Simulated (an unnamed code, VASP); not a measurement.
**Two plane-wave programs on GaSb**

```
Ga Sb
1.0
     0.00000    3.02444    3.02444
     3.02444    0.00000    3.02444
     3.02444    3.02444    0.00000
Ga Sb
1 1
Direct
  0.00000 0.00000 0.00000
  0.25000 0.25000 0.25000
```

Alike in both runs: functional LDA; k mesh 10 × 10 × 10; occupations gaussian, width 0.1 eV; no spin polarisation.

The unnamed code relaxed the structure, and its values are those at the end. VASP's run is a single point on that final structure, the one shown.

|  | VASP | unnamed code |
| --- | --- | --- |
| version | VASP 6.6.1 | unnamed code |
| potentials or method | VASP PAW LDA potentials, release 64 (Ga_d, Sb), cutoff 520 eV | scalar-relativistic, plane waves, PAW |
| valence electrons in the cell | 18 | 28 |

VASP gave:

```
gap on the k mesh at the Fermi level (eV) : 0.12
least direct gap on the mesh (eV)         : 0.12
pressure (GPa)                            : 0.2
```

Problem. Estimate the unnamed code's values.

Solution. gap on the k mesh at the Fermi level (eV): 0.07; least direct gap on the mesh (eV): 0.07; pressure (GPa): 0.0.

LDA's correlation is that of Perdew and Zunger in VASP and of Perdew and Wang (1992) in the unnamed code. VASP's potentials hold 18 valence electrons a cell and the unnamed code's 28, so a difference there can come from the potentials and not from the codes.

Spin-orbit coupling is off throughout.

Time and hardware:

- unnamed code: 3.3 s of wall time on 4 threads of an AMD EPYC 9R45 (Zen 5), started by `dft run input.yaml --threads 4 --pin off --max-ram 10240MiB --backend cpu --events-out ev --progress --plain --runs-dir out`.

Each time is that of a single run on a host shared with other jobs, which can slow it. The unnamed code's time covers its whole relaxation, of 5 steps. The unnamed code was a development build.
